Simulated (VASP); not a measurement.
# BeBi3 (P6_3/mmc) in VASP: single point with LDA

Aim: the single point of BeBi3 with LDA.

Everything below comes from runs of VASP 6.6.1. Logs are shortened: lines on timing, memory, paths and dates and some standing lists are left out, and cuts for length are marked.

### 1 The cell of the first run

Symmetry: P6_3/mmc, No. 194, hexagonal system. Conventional cell: a = 8.757 Å, b = 8.757 Å, c = 3.812 Å, α = 90.00°, β = 90.00°, γ = 120.00°. Within 3.5 Å of Be (site symmetry -6m2) lie 6 Bi at 2.66 Å. Bi (site symmetry mm2) has 2 Be at 2.66 Å and 2 Bi at 3.20 Å within 3.5 Å.

### 2 Single point, LDA

Input file INCAR:

```
PREC     = Accurate       # precision mode
ENCUT    = 520            # plane-wave cutoff, eV
EDIFF    = 1E-6           # SCF threshold, eV
ISMEAR   = 0              # smearing method
SIGMA    = 0.1            # smearing width, eV
LREAL    = False          # projectors in reciprocal space
LASPH    = True           # aspherical terms in the spheres
NELM     = 60             # most SCF steps
ALGO     = Normal         # electronic algorithm
ISIF     = 2              # what is computed and relaxed
LWAVE    = False          # write WAVECAR
LCHARG   = False          # write CHGCAR
GGA      = CA             # functional
NBANDS   = 57             # bands
ISYM     = 0            
KPAR     = 4
```

Input file KPOINTS:

```
regular mesh
0
Gamma
  6 6 10
```

Input file POSCAR:

```
BeBi3
1.0
    8.7571743955      0.0000000000      0.0000000000
   -4.3785871977      7.5839354918      0.0000000000
    0.0000000000      0.0000000000      3.8118756554
Be Bi
2 6
Direct
    0.3333333333      0.6666666667      0.2500000000
    0.6666666667      0.3333333333      0.7500000000
    0.7885693053      0.5771386106      0.2500000000
    0.2114306947      0.7885693053      0.7500000000
    0.4228613894      0.2114306947      0.2500000000
    0.2114306947      0.4228613894      0.7500000000
    0.7885693053      0.2114306947      0.2500000000
    0.5771386106      0.7885693053      0.7500000000
```

Potentials or basis: VASP PAW LDA potentials, release 64 (Be, Bi_d).

Started as:

```
cat potpaw_LDA.64/Be/POTCAR potpaw_LDA.64/Bi_d/POTCAR > POTCAR
mpirun -np 4 vasp_std > vasp.out
```

OUTCAR:

```text
PREC = Accurate
   ENCUT = 520
   EDIFF = 1E-6
   ISMEAR = 0
   LREAL = False
   LASPH = True
   NELM = 60
   ISIF = 2
   GGA = CA
   ISYM = 0

 ion  position               nearest neighbor table
   1  0.333  0.667  0.250-   4 2.66   4 2.66   6 2.66   6 2.66   8 2.66   8 2.66
   2  0.667  0.333  0.750-   7 2.66   7 2.66   3 2.66   3 2.66   5 2.66   5 2.66
   3  0.789  0.577  0.250-   2 2.66   2 2.66   7 3.20   5 3.20   8 3.73   8 3.73   4 3.73   4 3.73

   4  0.211  0.789  0.750-   1 2.66   1 2.66   6 3.20   8 3.20   5 3.73   5 3.73   3 3.73   3 3.73

   5  0.423  0.211  0.250-   2 2.66   2 2.66   3 3.20   7 3.20   4 3.73   4 3.73   6 3.73   6 3.73

   6  0.211  0.423  0.750-   1 2.66   1 2.66   4 3.20   8 3.20   5 3.73   5 3.73   7 3.73   7 3.73

   7  0.789  0.211  0.250-   2 2.66   2 2.66   3 3.20   5 3.20   8 3.73   8 3.73   6 3.73   6 3.73

   8  0.577  0.789  0.750-   1 2.66   1 2.66   6 3.20   4 3.20   7 3.73   7 3.73   3 3.73   3 3.73

IMPORTANT INFORMATION: All symmetrisations will be switched off!
NOSYMM: (Re-)initialisation of all symmetry stuff for point group C_1.

----------------------------------------------------------------------------------------

                                     Primitive cell

  volume of cell :     253.1613

  direct lattice vectors                    reciprocal lattice vectors
     8.757174395  0.000000000  0.000000000     0.114192085  0.065928831  0.000000000
    -4.378587198  7.583935492  0.000000000     0.000000000  0.131857662  0.000000000
     0.000000000  0.000000000  3.811875655     0.000000000  0.000000000  0.262338043

  length of vectors
     8.757174395  8.757174395  3.811875655     0.131857662  0.131857662  0.262338043

  position of ions in fractional coordinates (direct lattice)
     0.333333333  0.666666667  0.250000000
     0.666666667  0.333333333  0.750000000
     0.788569305  0.577138611  0.250000000
     0.211430695  0.788569305  0.750000000
     0.422861389  0.211430695  0.250000000
     0.211430695  0.422861389  0.750000000
     0.788569305  0.211430695  0.250000000
     0.577138611  0.788569305  0.750000000

  ion indices of the primitive-cell ions
   primitive index   ion index
                 1           1
                 2           2
                 3           3
                 4           4
                 5           5
                 6           6
                 7           7
                 8           8

----------------------------------------------------------------------------------------

 KPOINTS: regular mesh

Automatic generation of k-mesh.
 Grid dimensions read from file:
 generate k-points for:    6    6   10

 Generating k-lattice:

  Cartesian coordinates                     Fractional coordinates (reciprocal lattice)
     0.019032014  0.010988138  0.000000000     0.166666667  0.000000000  0.000000000
     0.000000000  0.021976277  0.000000000     0.000000000  0.166666667  0.000000000
     0.000000000  0.000000000  0.026233804     0.000000000  0.000000000  0.100000000

  Length of vectors
     0.021976277  0.021976277  0.026233804

  Shift w.r.t. Gamma in fractional coordinates (k-lattice)
     0.000000000  0.000000000  0.000000000

 Subroutine IBZKPT returns following result:
 ===========================================

 Found    184 irreducible k-points:

 Following reciprocal coordinates:
            Coordinates               Weight
  0.000000  0.000000  0.000000      1.000000
  0.166667 -0.000000  0.000000      2.000000
  0.000000  0.166667  0.000000      2.000000
 -0.166667  0.166667  0.000000      2.000000
  0.333333 -0.000000  0.000000      2.000000
  0.000000  0.333333  0.000000      2.000000
[... 16 lines left out ...]
  0.000000  0.166667  0.100000      2.000000
 -0.166667  0.166667  0.100000      2.000000
 [... further k-points ...]
   k-points           NKPTS =    184   k-points in BZ     NKDIM =    184   number of bands    NBANDS=     57
   number of dos      NEDOS =    301   number of ions     NIONS =      8
   total plane-waves  NPLWV = 137200
   dimension x,y,z NGX =    70 NGY =   70 NGZ =   28
   dimension x,y,z NGXF=   140 NGYF=  140 NGZF=   56
   ions per type =               2   6
   NGX,Y,Z   is equivalent  to a cutoff of  13.29, 13.29, 12.21 a.u.
   NGXF,Y,Z  is equivalent  to a cutoff of  26.58, 26.58, 24.42 a.u.
 SYSTEM =  unknown system
   PREC   = accura    normal or accurate (medium, high low for compatibility)
   ISTART =      0    job   : 0-new  1-cont  2-samecut
   ICHARG =      2    charge: 1-file 2-atom 10-const
   ISPIN  =      1    spin polarized calculation?
   LNONCOLLINEAR =      F non collinear calculations
   LSORBIT =      F    spin-orbit coupling
   LASPH  =      T    aspherical Exc in radial PAW
   ENCUT  =  520.0 eV  38.22 Ry    6.18 a.u.  16.28 16.28  7.09*2*pi/ulx,y,z
   NELM   =     60;   NELMIN=  2; NELMDL= -5     # of ELM steps
   EDIFF  = 0.1E-05   stopping-criterion for ELM
   LREAL  =      F    real-space projection
   EDIFFG = 0.1E-04   stopping-criterion for IOM
   NSW    =      0    number of steps for IOM
   IBRION =     -1    ionic relax: 0-MD 1-quasi-New 2-CG
   NFREE  =      0    steps in history (QN), initial steepest desc. (CG)
   ISIF   =      2    stress and relaxation
   ISYM   =      0    0-nonsym 1-usesym 2-fastsym
   POTIM  = 0.5000    time-step for ionic-motion
   TEBEG  =    0.0;   TEEND  =   0.0 temperature during run
   PSTRESS=    0.0 pullay stress
   NELECT =      94.0000    total number of electrons
   NUPDOWN=      -1.0000    fix difference up-down
   EMIN   =  10.00;   EMAX   =-10.00  energy-range for DOS
   EFERMI =   0.00;   METHOD = LEGACY
   ISMEAR =     0;   SIGMA  =   0.10  broadening in eV -4-tet -1-fermi 0-gaus
   EFERMI_NEDOS =   21; number of points for ismear=-14 and -15
   IALGO  =     38    algorithm
   IMIX   =      4    mixing-type and parameters
     AMIX     =   0.40;   BMIX     =  1.00
     AMIX_MAG =   1.60;   BMIX_MAG =  1.00
  volume/ion in A,a.u.               =      31.65       213.55
  Fermi-wavevector in a.u.,A,eV,Ry     =   1.176662  2.223568 18.837716  1.384533
  Thomas-Fermi vector in A             =   2.313022
   LORBIT       =      0    0 simple, 1 ext, 2 COOP (PROOUT), +10 PAW based schemes
   GGA     = CA    functional components
   LHFCALC =     F    Hartree Fock is set to
   AEXX    =    0.0000 exact exchange contribution
   IVDW    =     0    specifies the selected vdW correction
   LEPSILON=     F    determine dielectric tensor
   LRPA    =     F    only Hartree local field effects (RPA)
 non-spin polarized calculation
 Gauss-broadening in eV      SIGMA  =   0.10
  energy-cutoff  :      520.00
  volume of cell :      253.16
 maximum number of plane-waves:      6878
 NGX is ok and might be reduce to    70

 number of electron      93.9999996 magnetization

 Free energy of the ion-electron system (eV)
  ---------------------------------------------------
  ext. energy  EPLUGINS =         0.00000000
  ---------------------------------------------------
  free energy    TOTEN  =       -33.06776015 eV

  energy without entropy =      -33.05481636  energy(sigma->0) =      -33.06128826

 E-fermi :   5.1928     XC(G=0):  -9.2899

 val. band max:        5.1528191736   @ k =  -0.3333  -0.3333   0.3000
 cond. band min:       5.2312542986   @ k =  -0.1667   0.3333   0.2000
 fundamental gap:      0.0784351249
 Fermi energy:         5.1927791094

 k-point     1 :       0.0000    0.0000    0.0000
  band No.  band energies     occupation
      1     -17.6785      2.00000
      2     -17.6578      2.00000
      3     -17.6391      2.00000
      4     -17.6391      2.00000
      5     -17.6140      2.00000
      6     -17.6140      2.00000
[... 49 lines left out ...]
     56       8.4049      0.00000
     57       9.4073      0.00000

 k-point     2 :       0.1667   -0.0000    0.0000
  band No.  band energies     occupation
      1     -17.6771      2.00000
      2     -17.6589      2.00000
      3     -17.6402      2.00000
      4     -17.6381      2.00000
      5     -17.6150      2.00000
      6     -17.6130      2.00000
[... 49 lines left out ...]
     56       8.5536      0.00000
     57       9.2798      0.00000

 k-point     3 :       0.0000    0.1667    0.0000
  band No.  band energies     occupation
      1     -17.6771      2.00000
      2     -17.6589      2.00000
      3     -17.6402      2.00000
      4     -17.6381      2.00000
      5     -17.6150      2.00000
      6     -17.6130      2.00000
[... 1194 lines left out ...]
      1     -17.6755      2.00000
      2     -17.6574      2.00000
      3     -17.6390      2.00000
      4     -17.6370      2.00000
      5     -17.6151      2.00000
      6     -17.6131      2.00000
[... 49 lines left out ...]
     56       9.2175      0.00000
     57       9.4410      0.00000

 k-point    24 :      -0.1667    0.1667    0.1000
  band No.  band energies     occupation
      1     -17.6755      2.00000
      2     -17.6574      2.00000
      3     -17.6390      2.00000
      4     -17.6370      2.00000
      5     -17.6151      2.00000
      6     -17.6131      2.00000
[... 49 lines left out ...]
     56       9.2175      0.00000
     57       9.4416      0.00000

 [... further k-points ...]
[... 5 lines left out ...]
  --------------------------------------------------------------------------------------
  -------------------------------------------------------------------------------------
  Total       -4.7611859     -4.7612323     -4.8833130      0.0000862      0.0000042     -0.0000075
  in kB      -30.1320284    -30.1323222    -30.9049321      0.0005457      0.0000264     -0.0000477
  external PRESSURE =     -30.3897609 kB  Pullay stress =       0.0000000 kB

 VOLUME and BASIS-vectors are now :
 -----------------------------------------------------------------------------
  energy-cutoff  :      520.00
  volume of cell :      253.16
      direct lattice vectors                 reciprocal lattice vectors
     8.757174395  0.000000000  0.000000000     0.114192085  0.065928831  0.000000000
    -4.378587198  7.583935492  0.000000000     0.000000000  0.131857662  0.000000000
     0.000000000  0.000000000  3.811875655     0.000000000  0.000000000  0.262338043

 POSITION                                       TOTAL-FORCE (eV/Angst)
 -----------------------------------------------------------------------------------
     -0.00000      5.05596      0.95297         0.000017      0.000012      0.000000
      4.37859      2.52798      2.85891         0.000014      0.000013     -0.000001
      4.37859      4.37698      0.95297         0.000026     -0.261436     -0.000003
     -1.60128      5.98046      2.85891         0.226524     -0.130760      0.000003
      2.77730      1.60348      0.95297         0.226344      0.130683      0.000002
      0.00000      3.20695      2.85891         0.000011      0.261471      0.000000
      5.97987      1.60348      0.95297        -0.226453      0.130775     -0.000002
      1.60128      5.98046      2.85891        -0.226484     -0.130757     -0.000000
 -----------------------------------------------------------------------------------
    total drift:                               -0.000134     -0.000112      0.000008

  FREE ENERGIE OF THE ION-ELECTRON SYSTEM (eV)
  ---------------------------------------------------
  free  energy   TOTEN  =       -33.0677601535 eV

  energy  without entropy=      -33.0548163646  energy(sigma->0) =      -33.06128826
```

Wall time 6.2 min (4 MPI ranks of Intel Xeon 6975P-C (Granite Rapids), shared host); peak memory 1.6 GiB.

What came out:

```
Free energy            : -33.0678 eV
Pressure               : -3.0 GPa
Largest force          : 0.262 eV/Å
Band gap on the k mesh : zero (bands 47 and 48 overlap by 2.42 eV)
```

Forces in eV/Å, atoms in the order of the input:
```
Be   0.000  0.000  0.000
Be   0.000  0.000  0.000
Bi   0.000 -0.261  0.000
Bi   0.227 -0.131  0.000
Bi   0.226  0.131  0.000
Bi   0.000  0.261  0.000
Bi  -0.226  0.131  0.000
Bi  -0.226 -0.131  0.000
```

Caveat: the cell stands under tension; spin-orbit coupling is left out, which moves the levels of the heavy elements.

The gap in the log of VASP goes by the Fermi energy; the results here count the filled bands.